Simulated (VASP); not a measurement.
Wanted: the native input for a VASP 6.6.1 run.

```
Task                   : single point
Functional             : LDA
Potentials or basis    : VASP PAW LDA potentials, release 64 (Ir)
Cutoff                 : 520 eV
k mesh                 : 18 × 18 × 10
Occupations            : gaussian, width 0.15 eV
Spin                   : no spin polarisation
Dipole correction      : no
Further INCAR settings : ALGO = Normal; EDIFF = 1e-06; NBANDS = 16
```

The structure of Ir lies in POSCAR:

```
Ir
1.0
    2.8315000000      0.0000000000      0.0000000000
   -1.4157500000      2.4521509308      0.0000000000
    0.0000000000      0.0000000000      4.2400000000
Ir
2
Direct
    0.6666666667      0.3333333333      0.7500000000
    0.3333333333      0.6666666667      0.2500000000
```

This isn't the form of Ir at room conditions, which is fcc.

These files were run (other wordings do the same):

INCAR

```
SYSTEM = Ir
PREC = Accurate ; ENCUT = 520
EDIFF = 1E-6 ; ISMEAR = 0
SIGMA = 0.15 ; LREAL = .False.
LASPH = .True. ; NELM = 80
ALGO = Normal ; ISIF = 2
LWAVE = .False. ; LCHARG = .False.
GGA = CA ; NBANDS = 16
```

KPOINTS

```
regular mesh
0
Gamma
  18 18 10
  0 0 0
```

Potentials or basis: VASP PAW LDA potentials, release 64 (Ir).

Run with:

```sh
$ cat potpaw_LDA.64/Ir/POTCAR > POTCAR
$ mpirun -np 1 vasp_std > vasp.out
```

Results of the run:

The pressure is -14.9 GPa and the band gap on the k mesh is zero (bands 9 and 10 overlap by 2.86 eV).

Caveat: the stress differs along the axes, from -22 to -0 GPa; spin-orbit coupling is left out, which moves the levels of the heavy elements.

It took 41 s on 1 thread of Intel(R) Xeon(R) 6975P-C (Granite Rapids), on a shared host, peak memory 0.21 GiB.
